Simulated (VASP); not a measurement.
Crystal: HgTe.

```
Hg Te
1.0
     0.00000    3.18000    3.18000
     3.18000    0.00000    3.18000
     3.18000    3.18000    0.00000
Hg Te
1 1
Direct
  0.00000 0.00000 0.00000
  0.50000 0.50000 0.50000
```

| Quantity | Value |
| --- | --- |
| Program | VASP 6.6.1 |
| Task | relaxation of cell and atoms |
| Functional | PBEsol |
| Potentials or basis | VASP PAW PBE potentials, release 64 (Hg, Te) |
| Cutoff | 600 eV |
| k mesh | 9 × 9 × 9 |
| Occupations | fermi-dirac, width 0.1 eV |
| Spin | no spin polarisation |

At the start: pressure -6.3 GPa; volume 32.16 Å³/atom.

**Question.** How do energy, volume and symmetry change on relaxing?

**Answer.** Over 3 steps the energy falls by 117.0 meV/atom and the volume is 27.17 Å³/atom (-15.5 %); space group Fm-3m (No. 225, to 0.1 Å) before and after.

Step by step:
| step | energy change (eV) | largest force (eV/Å) | pressure (GPa) | volume (Å³) |
| --- | --- | --- | --- | --- |
| 1 | 0.0000 | 0.0000 | -6.27 | 64.31 |
| 2 | -0.2299 | 0.0000 | 1.23 | 53.30 |
| 3 | -0.2339 | 0.0000 | 0.01 | 54.35 |

Final structure:
```
Hg Te
1.0
     0.00000    3.00645    3.00645
     3.00645    0.00000    3.00645
     3.00645    3.00645    0.00000
Hg Te
1 1
Direct
  0.00000 0.00000 0.00000
  0.50000 0.50000 0.50000
```

Caveat: the volume moved by over 15 % at a fixed basis, so the end points are rough; the PAW data sets were made with another functional, which shifts forces and pressure a little.

The PBEsol cell relaxation behind this (2 atoms in its input) took 32 s (wall time) on one MPI rank of Intel Xeon 6975P-C (Granite Rapids). The command was `mpirun -np 1 vasp_std > vasp.out`. The host was shared, so the time is rough.
